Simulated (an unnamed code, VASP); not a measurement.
# P in VASP and in the unnamed code

File INCAR:

```
SYSTEM = P
ALGO = Normal
EDIFF = 1E-6
EDIFFG = -0.04
ENCUT = 600
GGA = PE
IBRION = 2
ISIF = 3
ISMEAR = 0
LASPH = .True.
LCHARG = .False.
LREAL = .False.
LWAVE = .False.
NELM = 100
NSW = 90
PREC = Accurate
SIGMA = 0.1
```

Contents of KPOINTS:

```
k-points
0
Gamma
  8 8 6
  0 0 0
```

File POSCAR:

```
P
1.0
    2.4648732800      0.0000000000      0.0000000000
    0.0000000000      2.4648732800      0.0000000000
    0.0000000000      0.0000000000      3.5525111500
P
1
Direct
    0.5000000000      0.5000000000      0.0000000000
```

Input for the unnamed code:

```yaml
crystal:
  lattice:
    - [2.46487328, 0.0, 0.0]
    - [0.0, 2.46487328, 0.0]
    - [0.0, 0.0, 3.55251115]
  atoms:
    - { symbol: P, position: [0.5, 0.5, 0.0] }
basis:
  ecutwfc: 420
kpoints:
  mp_grid: { grid: [8, 8, 6] }
hamiltonian:
  xc: pbe
scf:
  occupations: { method: gaussian, width: 0.1 }
  lower_state_search: "off"
output:
  forces: true
  stress: true
  eigenvalues: true
relax:
  adjacent_minimum: "off"
  f_tol: 0.04
  max_steps: 70
  cell: { stress_tol: 0.4 }
```

Alike in both runs: task relaxation of cell and atoms; functional PBE; k mesh 8 × 8 × 6; occupations gaussian, width 0.1 eV; no spin polarisation.

```csv
,VASP,unnamed code
version,VASP 6.6.1,unnamed code
potentials or method,"VASP PAW PBE potentials, release 64 (P), cutoff 600 eV","scalar-relativistic, plane waves, PAW"
valence electrons in the cell,5,5
```

|  | VASP | unnamed code | unnamed code less VASP |
| --- | --- | --- | --- |
| gap on the k mesh at the Fermi level, each at its own relaxed structure (eV) | none | none | - |
| relaxed volume (Å³/atom) | 14.77 | 14.83 | +0.055 |
| relaxed cell length with the largest relative difference (Å) | 2.366 | 2.369 | +0.0031 |

A gap of «none» marks a metal or a gap that the smearing closes.

Noted on VASP's run: the volume moved by over 15 %.

Run times:

|  | VASP | unnamed code |
| --- | --- | --- |
| wall time | not given | 11 s |
| run on | 1 core | 1 thread |
| processor | Intel Xeon 6975P-C (Granite Rapids) | Arm Neoverse V1 |
| launch command | `mpirun -np 1 vasp_std > vasp.out` | `dft run input.yaml --threads 1 --pin off --max-ram 2048MiB --backend cpu --events-out ev --progress --plain --runs-dir out` |

Each run was timed once on a host shared with other jobs, which can slow it. The unnamed code's time covers its whole relaxation, of 12 steps. The unnamed code was a development build. These times show the scale of the cost.
